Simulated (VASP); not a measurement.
# ZrWSe3 (R3m) in VASP: single point with PBE

Aim: the single point of ZrWSe3 with PBE.

Everything below comes from runs of VASP 6.6.1. Logs are shortened: lines on timing, memory, paths and dates and some standing lists are left out, and cuts for length are marked.

**1. The cell of the first run**

Symmetry: R3m, No. 160, trigonal system. Conventional cell: a = 7.464 Å, b = 7.464 Å, c = 6.886 Å, α = 90.00°, β = 90.00°, γ = 120.00°. Zr (site symmetry 3m) has 12 Se at 2.68 to 3.76 Å and 2 W at 3.03 to 3.86 Å within 3.9 Å. W (site symmetry 3m) has 6 Se at 2.48 to 2.67 Å and 1 Zr at 3.03 Å within 3.3 Å. Within 3.3 Å of Se (site symmetry m) lie 2 W at 2.48 to 2.67 Å and 1 Zr at 2.68 Å and 6 Se at 3.19 to 3.21 Å.

The cell was generated, and may not be a known phase.

**2. Single point, PBE**

File INCAR:

```
ALGO = Normal
EDIFF = 1E-6
ENCUT = 500
GGA = PE
GGA_COMPAT = F
ISIF = 2
ISMEAR = 0
LASPH = T
LCHARG = F
LREAL = F
LWAVE = F
NBANDS = 30
NELM = 120
PREC = Accurate
SIGMA = 0.15
```

File KPOINTS:

```
k-points
0
Gamma
  3 3 3
```

File POSCAR:

```
ZrWSe3
1.0
    3.7319105490      2.1546195587      2.2953622700
   -3.7319105490      2.1546195587      2.2953622700
    0.0000000000     -4.3092391214      2.2953622663
Zr W Se
1 1 3
Direct
    1.0104419620      1.0104419620      1.0104419620
    0.5708123383      0.5708123383      0.5708123383
    0.4350124561      0.4350124561      1.0047208076
    0.4350124561      1.0047208076      0.4350124561
    1.0047208076      0.4350124561      0.4350124561
```

Potentials or basis: VASP PAW PBE potentials, release 64 (Zr_sv, W_sv, Se).

Run with:

```bash
cat potpaw_PBE.64/Zr_sv/POTCAR potpaw_PBE.64/W_sv/POTCAR potpaw_PBE.64/Se/POTCAR > POTCAR
mpirun -np 1 vasp_std > vasp.out
```

OUTCAR:

```text
EDIFF = 1E-6
   ENCUT = 500
   GGA = PE
   ISIF = 2
   ISMEAR = 0
   LASPH = T
   LREAL = F
   NELM = 120
   PREC = Accurate

 ion  position               nearest neighbor table
   1  0.010  0.010  0.010-   3 2.68   4 2.68   5 2.68   2 3.03
   2  0.571  0.571  0.571-   3 2.48   4 2.48   5 2.48   4 2.67   5 2.67   3 2.67   1 3.03
   3  0.435  0.435  0.005-   2 2.48   2 2.67   1 2.68
   4  0.435  0.005  0.435-   2 2.48   2 2.67   1 2.68
   5  0.005  0.435  0.435-   2 2.48   2 2.67   1 2.68

  LATTYP: Found a trigonal (rhomboedric) cell.
 ALAT       =     4.8824409611
 COS(alpha) =    -0.1684723655

  Lattice vectors:

 A1 = (   3.7319105490,   2.1546195587,   2.2953622700)
 A2 = (  -3.7319105490,   2.1546195587,   2.2953622700)
 A3 = (   0.0000000000,  -4.3092391214,   2.2953622663)

Analysis of symmetry for initial positions (statically):
=====================================================================
 Subroutine PRICEL returns:
 Original cell was already a primitive cell.

 Routine SETGRP: Setting up the symmetry group for a
 trigonal (rhombohedral) supercell.

 Subroutine GETGRP returns: Found  6 space group operations
 (whereof  6 operations were pure point group operations)
 out of a pool of 12 trial point group operations.

The static configuration has the point symmetry C_3v.

Analysis of symmetry for dynamics (positions and initial velocities):
=====================================================================
 Subroutine PRICEL returns:
 Original cell was already a primitive cell.

 Routine SETGRP: Setting up the symmetry group for a
 trigonal (rhombohedral) supercell.

 Subroutine GETGRP returns: Found  6 space group operations
 (whereof  6 operations were pure point group operations)
 out of a pool of 12 trial point group operations.

The dynamic configuration has the point symmetry C_3v.

 Subroutine INISYM returns: Found  6 space group operations
 (whereof  6 operations are pure point group operations),
 and found     1 'primitive' translations

----------------------------------------------------------------------------------------

                                     Primitive cell

  volume of cell :     110.7399

  direct lattice vectors                    reciprocal lattice vectors
     3.731910549  2.154619559  2.295362270     0.133979631  0.077353176  0.145220359
    -3.731910549  2.154619559  2.295362270    -0.133979631  0.077353176  0.145220359
     0.000000000 -4.309239121  2.295362266     0.000000000 -0.154706353  0.145220359

  length of vectors
     4.882440961  4.882440961  4.882440961     0.212186258  0.212186258  0.212186258

  position of ions in fractional coordinates (direct lattice)
     0.010441962  0.010441962  0.010441962
     0.570812338  0.570812338  0.570812338
     0.435012456  0.435012456  0.004720808
     0.435012456  0.004720808  0.435012456
     0.004720808  0.435012456  0.435012456

  ion indices of the primitive-cell ions
   primitive index   ion index
                 1           1
                 2           2
                 3           3
                 4           4
                 5           5

----------------------------------------------------------------------------------------

 KPOINTS: k-points

Automatic generation of k-mesh.
 Grid dimensions read from file:
 generate k-points for:    3    3    3

 Generating k-lattice:

  Cartesian coordinates                     Fractional coordinates (reciprocal lattice)
     0.044659877  0.025784392  0.048406786     0.333333333  0.000000000  0.000000000
    -0.044659877  0.025784392  0.048406786     0.000000000  0.333333333  0.000000000
     0.000000000 -0.051568784  0.048406786     0.000000000  0.000000000  0.333333333

  Length of vectors
     0.070728753  0.070728753  0.070728753

  Shift w.r.t. Gamma in fractional coordinates (k-lattice)
     0.000000000  0.000000000  0.000000000

 Subroutine IBZKPT returns following result:
 ===========================================

 Found      6 irreducible k-points:

 Following reciprocal coordinates:
            Coordinates               Weight
  0.000000  0.000000  0.000000      1.000000
  0.333333  0.000000  0.000000      6.000000
  0.333333  0.333333  0.000000      6.000000
 -0.333333  0.333333  0.000000      6.000000
  0.333333  0.333333  0.333333      2.000000
 -0.333333  0.333333  0.333333      6.000000
   k-points           NKPTS =      6   k-points in BZ     NKDIM =      6   number of bands    NBANDS=     30
   number of dos      NEDOS =    301   number of ions     NIONS =      5
   total plane-waves  NPLWV =  46656
   dimension x,y,z NGX =    36 NGY =   36 NGZ =   36
   dimension x,y,z NGXF=    72 NGYF=   72 NGZF=   72
   ions per type =               1   1   3
   NGX,Y,Z   is equivalent  to a cutoff of  12.26, 12.26, 12.26 a.u.
   NGXF,Y,Z  is equivalent  to a cutoff of  24.52, 24.52, 24.52 a.u.
 SYSTEM =  unknown system
   PREC   = accura    normal or accurate (medium, high low for compatibility)
   ISTART =      0    job   : 0-new  1-cont  2-samecut
   ICHARG =      2    charge: 1-file 2-atom 10-const
   ISPIN  =      1    spin polarized calculation?
   LNONCOLLINEAR =      F non collinear calculations
   LSORBIT =      F    spin-orbit coupling
   LASPH  =      T    aspherical Exc in radial PAW
   ENCUT  =  500.0 eV  36.75 Ry    6.06 a.u.   8.90  8.90  8.90*2*pi/ulx,y,z
   NELM   =    120;   NELMIN=  2; NELMDL= -5     # of ELM steps
   EDIFF  = 0.1E-05   stopping-criterion for ELM
   LREAL  =      F    real-space projection
   EDIFFG = 0.1E-04   stopping-criterion for IOM
   NSW    =      0    number of steps for IOM
   IBRION =     -1    ionic relax: 0-MD 1-quasi-New 2-CG
   NFREE  =      0    steps in history (QN), initial steepest desc. (CG)
   ISIF   =      2    stress and relaxation
   ISYM   =      2    0-nonsym 1-usesym 2-fastsym
   POTIM  = 0.5000    time-step for ionic-motion
   TEBEG  =    0.0;   TEEND  =   0.0 temperature during run
   PSTRESS=    0.0 pullay stress
   NELECT =      44.0000    total number of electrons
   NUPDOWN=      -1.0000    fix difference up-down
   EMIN   =  10.00;   EMAX   =-10.00  energy-range for DOS
   EFERMI =   0.00;   METHOD = LEGACY
   ISMEAR =     0;   SIGMA  =   0.15  broadening in eV -4-tet -1-fermi 0-gaus
   EFERMI_NEDOS =   21; number of points for ismear=-14 and -15
   IALGO  =     38    algorithm
   IMIX   =      4    mixing-type and parameters
     AMIX     =   0.40;   BMIX     =  1.00
     AMIX_MAG =   1.60;   BMIX_MAG =  1.00
  volume/ion in A,a.u.               =      22.15       149.46
  Fermi-wavevector in a.u.,A,eV,Ry     =   1.203532  2.274346 19.707891  1.448489
  Thomas-Fermi vector in A             =   2.339283
   LORBIT       =      0    0 simple, 1 ext, 2 COOP (PROOUT), +10 PAW based schemes
   GGA     = PE    functional components
   LHFCALC =     F    Hartree Fock is set to
   AEXX    =    0.0000 exact exchange contribution
   IVDW    =     0    specifies the selected vdW correction
   LEPSILON=     F    determine dielectric tensor
   LRPA    =     F    only Hartree local field effects (RPA)
 non-spin polarized calculation
 Gauss-broadening in eV      SIGMA  =   0.15
  energy-cutoff  :      500.00
  volume of cell :      110.74
 maximum number of plane-waves:      2835
   NGX = 17   NGY = 17   NGZ = 17

 number of electron      44.0000001 magnetization

 Free energy of the ion-electron system (eV)
  ---------------------------------------------------
  ext. energy  EPLUGINS =         0.00000000
  ---------------------------------------------------
  free energy    TOTEN  =       -32.07550594 eV

  energy without entropy =      -32.03172070  energy(sigma->0) =      -32.05361332

 E-fermi :   6.6300     XC(G=0): -10.4786

 val. band max:        6.5345782458   @ k =   0.3333   0.3333   0.0000
 cond. band min:       6.6626551613   @ k =   0.3333   0.3333   0.3333
 fundamental gap:      0.1280769155
 Fermi energy:         6.6299922208

 k-point     1 :       0.0000    0.0000    0.0000
  band No.  band energies     occupation
      1     -67.6072      2.00000
      2     -43.3612      2.00000
      3     -31.9677      2.00000
      4     -31.9677      2.00000
      5     -31.6247      2.00000
      6     -21.4298      2.00000
[... 22 lines left out ...]
     29       9.3773      0.00000
     30       9.3773      0.00000

 k-point     2 :       0.3333    0.0000    0.0000
  band No.  band energies     occupation
      1     -67.6072      2.00000
      2     -43.3611      2.00000
      3     -31.9694      2.00000
      4     -31.9676      2.00000
      5     -31.6249      2.00000
      6     -21.4332      2.00000
[... 22 lines left out ...]
     29       9.3757      0.00000
     30       9.8351      0.00000

 k-point     3 :       0.3333    0.3333    0.0000
  band No.  band energies     occupation
      1     -67.6072      2.00000
      2     -43.3611      2.00000
      3     -31.9701      2.00000
      4     -31.9684      2.00000
      5     -31.6254      2.00000
      6     -21.4346      2.00000
[... 22 lines left out ...]
     29       9.4468      0.00000
     30      10.7965      0.00000

 k-point     4 :      -0.3333    0.3333    0.0000
  band No.  band energies     occupation
      1     -67.6072      2.00000
      2     -43.3610      2.00000
      3     -31.9701      2.00000
      4     -31.9684      2.00000
      5     -31.6257      2.00000
      6     -21.4346      2.00000
[... 22 lines left out ...]
     29       9.3071      0.00000
     30       9.9333      0.00000

 k-point     5 :       0.3333    0.3333    0.3333
  band No.  band energies     occupation
      1     -67.6072      2.00000
      2     -43.3610      2.00000
      3     -31.9700      2.00000
      4     -31.9700      2.00000
      5     -31.6261      2.00000
      6     -21.4339      2.00000
[... 22 lines left out ...]
     29       9.7446      0.00000
     30      10.7253      0.00000

 k-point     6 :      -0.3333    0.3333    0.3333
  band No.  band energies     occupation
      1     -67.6072      2.00000
      2     -43.3610      2.00000
      3     -31.9700      2.00000
      4     -31.9700      2.00000
      5     -31.6258      2.00000
      6     -21.4339      2.00000
[... 22 lines left out ...]
     29       9.2050      0.00000
     30      10.4649      0.00000

------------------------ aborting loop because EDIFF is reached ----------------------------------------

  FORCE on cell =-STRESS in cart. coord.  units (eV):
  Direction    XX          YY          ZZ          XY          YZ          ZX
  --------------------------------------------------------------------------------------
  -------------------------------------------------------------------------------------
  Total        0.2272928      0.2272928      0.2586602      0.0000000     -0.0000000      0.0000000
  in kB        3.2884559      3.2884559      3.7422765      0.0000000     -0.0000000      0.0000000
  external PRESSURE =       3.4397294 kB  Pullay stress =       0.0000000 kB

 VOLUME and BASIS-vectors are now :
 -----------------------------------------------------------------------------
  energy-cutoff  :      500.00
  volume of cell :      110.74
      direct lattice vectors                 reciprocal lattice vectors
     3.731910549  2.154619559  2.295362270     0.133979631  0.077353176  0.145220359
    -3.731910549  2.154619559  2.295362270    -0.133979631  0.077353176  0.145220359
     0.000000000 -4.309239121  2.295362266     0.000000000 -0.154706353  0.145220359

 POSITION                                       TOTAL-FORCE (eV/Angst)
 -----------------------------------------------------------------------------------
      0.00000     -0.00000      0.07190         0.000000      0.000000     -0.041562
      0.00000     -0.00000      3.93066         0.000000      0.000000     -0.037029
      0.00000      1.85423      2.00786         0.000000      0.019960      0.026197
      1.60581     -0.92711      2.00786         0.017286     -0.009980      0.026197
     -1.60581     -0.92711      2.00786        -0.017286     -0.009980      0.026197
 -----------------------------------------------------------------------------------
    total drift:                               -0.000000     -0.000000     -0.000180

  FREE ENERGIE OF THE ION-ELECTRON SYSTEM (eV)
  ---------------------------------------------------
  free  energy   TOTEN  =       -32.0755059447 eV

  energy  without entropy=      -32.0317207031  energy(sigma->0) =      -32.05361332
```

Wall time 23 s (1 thread of Intel Xeon 8481C, shared host); peak memory 0.21 GiB.

What came out:

| Property | Result |
| --- | --- |
| Free energy | -32.0755 eV |
| Pressure | 0.3 GPa |
| Largest force | 0.042 eV/Å |
| Band gap on the k mesh | zero (bands 22 and 23 overlap by 0.60 eV) |

Forces in eV/Å, atoms in the order of the input:
```
Zr   0.000  0.000 -0.042
W    0.000  0.000 -0.037
Se   0.000  0.020  0.026
Se   0.017 -0.010  0.026
Se  -0.017 -0.010  0.026
```

Levels at points of the mesh, in eV from the Fermi level:
```tsv
k point	band 20	band 21	band 22	band 23	band 24	band 25
(0.00, 0.00, 0.00)	-1.40	-0.79	-0.79	-0.57	0.68	0.68
```

Caveat: the k points lie up to 0.44 Å⁻¹ apart, too coarse for converged energies and pressures of a metal; spin-orbit coupling is left out, which moves the levels of the heavy elements.

The gap in the log of VASP goes by the Fermi energy; the results here count the filled bands.